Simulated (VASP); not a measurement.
Runs of VASP 6.6.1 on Ni. The structure is that of space group Fm-3m (No. 225), or close to it. The cells are those of the table. 

```tsv
task	spin	cell	k mesh	cutoff (eV)	gap on the mesh (eV)	pressure (GPa)	moment (μB)	relaxed volume (Å³/atom)
single point	collinear, ferromagnetic start	a = 2.448 Å, angles 60.0°, 1 atom	28 × 28 × 28	520	none	-0.1	(a)	-
single point	collinear, ferromagnetic start	a = 2.450 Å, angles 60.0°, 1 atom	8 × 8 × 8	520	none	0.0	0.70	-
relaxation of cell and atoms	collinear, ferromagnetic start	relaxed from a = 2.500 Å, angles 60.0°, 1 atom	8 × 8 × 8	600	none	-0.2	0.70	10.40
single point	off	a = 2.444 Å, angles 60.0°, 1 atom	28 × 28 × 28	520	none	0.0	-	-
relaxation of cell and atoms	off	relaxed from a = 2.445 Å, angles 60.0°, 1 atom	28 × 28 × 28	600	none	0.0	-	10.32
relaxation of cell and atoms	off	relaxed from a = 2.443 Å, angles 60.0°, 1 atom	28 × 28 × 28	600	none	0.0	-	10.32
```

Alike in all rows: level PBEsol; potentials or basis VASP PAW PBE potentials, release 64 (Ni); smearing gaussian 0.1 eV.

Question: Estimate the missing entries.

Answer: (a) 0.60.

Caveats: some runs use coarse meshes; the PAW data sets were made with another functional, which shifts forces and pressure a little.

A gap of «none» marks levels without a gap at the run's occupations.

Wall-clock times: PBEsol single point (3 runs), 23 s to 5 min each; PBEsol cell relaxation (3 runs), 42 s to 2.8 min each. They ran on one MPI rank of AMD EPYC 7R43 (Zen 3) or Intel Xeon 8259CL. Launch command: `mpirun -np 1 vasp_std > vasp.out`. The times give a sense of scale, and aren't a controlled comparison. The hosts were shared with other jobs.
